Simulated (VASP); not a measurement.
Write the native input for VASP 6.6.1 that does the following.

- Task: single point
- Functional: PBE
- Potentials or basis: VASP PAW PBE potentials, release 64 (Yb, B)
- Cutoff: 520 eV
- k mesh: 15 × 15 × 12
- Occupations: gaussian, width 0.1 eV
- Spin: no spin polarisation
- Dipole correction: no
- Further INCAR settings: ALGO = Normal; EDIFF = 1e-06; NBANDS = 22

The structure of YbB2 lies in POSCAR:

```
YbB2
1.0
    3.2868129711      0.0000000000      0.0000000000
   -1.6434064855      2.8464635304      0.0000000000
    0.0000000000      0.0000000000      3.9350412510
Yb B
1 2
Direct
    0.0000000000      0.0000000000      0.0000000000
    0.3333333333      0.6666666667      0.5000000000
    0.6666666667      0.3333333333      0.5000000000
```

The input as run:

INCAR

```
PREC = Accurate
ENCUT = 520
EDIFF = 1E-6
ISMEAR = 0
SIGMA = 0.1
LREAL = F
LASPH = T
NELM = 80
ALGO = Normal
ISIF = 2
LWAVE = F
LCHARG = F
GGA = PE
NBANDS = 22
```

KPOINTS

```
regular mesh
0
Gamma
  15 15 12
```

Potentials or basis: VASP PAW PBE potentials, release 64 (Yb, B).

Command:

```bash
$ cat potpaw_PBE.64/Yb/POTCAR potpaw_PBE.64/B/POTCAR > POTCAR
$ mpirun -np 1 vasp_std > vasp.out
```

Results of the run:

| Property | Result |
| --- | --- |
| Pressure | -7.5 GPa |
| Band gap on the k mesh | zero (bands 15 and 16 overlap by 1.19 eV) |

Caveat: the cell stands under tension; spin-orbit coupling is left out, which moves the levels of the heavy elements.

Wall time 5.3 min on 1 thread of Intel(R) Xeon(R) 6975P-C (Granite Rapids), with other jobs on the host, peak memory 0.29 GiB.
